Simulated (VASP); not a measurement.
Wanted: the native input for a VASP 6.6.1 run.

- Task: single point
- Functional: PBE
- Potentials or basis: VASP PAW PBE potentials, release 64 (H, Se)
- Cutoff: 400 eV
- k mesh: 10 × 10 × 1
- Occupations: fermi-dirac, width 0.02 eV
- Spin: no spin polarisation
- Dipole correction: yes
- Further INCAR settings: ALGO = Normal; EDIFF = 1e-06; NBANDS = 11; NELMDL = -8

The structure of H2Se lies in POSCAR:

```
H2Se
1.0
    3.4621549415      0.0000000000      0.0000000000
   -1.7310774708      2.9983141312      0.0000000000
    0.0000000000      0.0000000000     17.4134000000
H Se
2 1
Direct
    0.6666666665      0.8333333335      0.4594157706
    0.3333333335      0.1666666665      0.5405842294
    0.9999999995      0.5000000005      0.4999999998
```

One way to write it, as run:

INCAR

```
SYSTEM = H2Se
ALGO = Normal ; DIPOL = 0.5 0.5 0.500
EDIFF = 1E-6 ; ENCUT = 400
GGA = PE ; GGA_COMPAT = .False.
IDIPOL = 3 ; ISIF = 2
ISMEAR = -1 ; LASPH = .True.
LCHARG = .False. ; LDIPOL = .True.
LREAL = .False. ; LWAVE = .False.
NBANDS = 11 ; NELM = 120
NELMDL = -8 ; PREC = Accurate
SIGMA = 0.02
```

KPOINTS

```
k-points
0
Gamma
  10 10 1
  0 0 0
```

Potentials or basis: VASP PAW PBE potentials, release 64 (H, Se).

Command:

```sh
$ cat potpaw_PBE.64/H/POTCAR potpaw_PBE.64/Se/POTCAR > POTCAR
$ mpirun -np 1 vasp_std > vasp.out
```

It gave:

* Largest force: 0.608 eV/Å
* Band gap on the k mesh: zero (bands 4 and 5 overlap by 1.33 eV)

It took 27 s on 1 thread of Intel(R) Xeon(R) Processor (Emerald Rapids) (shared host), peak memory 0.24 GiB.
